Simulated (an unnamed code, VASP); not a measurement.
# La2MgReO6: VASP beside the unnamed code

```
Re O La Mg
1.0
     0.00000    5.63415    0.00000
     5.63415    0.00000    0.00000
     2.81707    2.81707   -4.04258
Re O La Mg
1 6 2 1
Direct
  0.50000 0.50000 0.00000
  0.25700 0.25700 0.48600
  0.74300 0.74300 0.51400
  0.22380 0.29340 0.00000
  0.29340 0.77620 0.00000
  0.77620 0.70660 0.00000
  0.70660 0.22380 0.00000
  0.75000 0.25000 0.50000
  0.25000 0.75000 0.50000
  0.00000 0.00000 0.00000
```

Alike in both runs: task single point; functional PBE; k mesh 5 × 5 × 5; occupations methfessel-paxton of order 1, width 0.15 eV; no spin polarisation; Hubbard terms La f U = 1.0 eV.

|  | VASP | unnamed code |
| --- | --- | --- |
| version | VASP 6.6.1 | unnamed code |
| potentials or method | VASP PAW PBE potentials, release 64 (Re_sv_GW, O, La, Mg_sv) | PAW plane waves |
| plane-wave cutoff (eV) | 840 | 420 |
| valence electrons in the cell | 83 | 83 |

```tsv
	VASP	unnamed code	unnamed code less VASP
gap on the k mesh at the Fermi level (eV)	none	none	-
pressure (GPa)	-0.6	-0.7	-0.09
traceless stress, the component that is largest in VASP (GPa)	-1.24	-1.22	+0.022
rms of the force components (eV/Å)	0.694	0.680	-0.0140
```

The programs project onto different local orbitals, so the same U acts differently, and such runs can settle in different states. Atom by atom the forces differ by 0.014 eV/Å (rms over components). A gap of «none» marks a metal or a gap that the smearing closes. The unnamed code's warnings: filled band counts differ across k points.

Spin-orbit coupling is off throughout.

Run times:

|  | VASP | unnamed code |
| --- | --- | --- |
| wall time | not given | 12 s |
| run on | 1 core | 1 thread |
| processor | Intel Xeon Platinum 8259CL (Skylake/Cascade Lake) | Intel Xeon Platinum 8559C (Emerald Rapids) |
| launch command | `mpirun -np 1 vasp_std > vasp.out` | `dft run input.yaml --threads 1 --pin off --max-ram 2560MiB --backend cpu --events-out ev --progress --plain --runs-dir out` |

Each run was timed once on a shared host, so it is rough. A time includes anything else that the run computed. The unnamed code was a development build. These times show the scale of the cost.
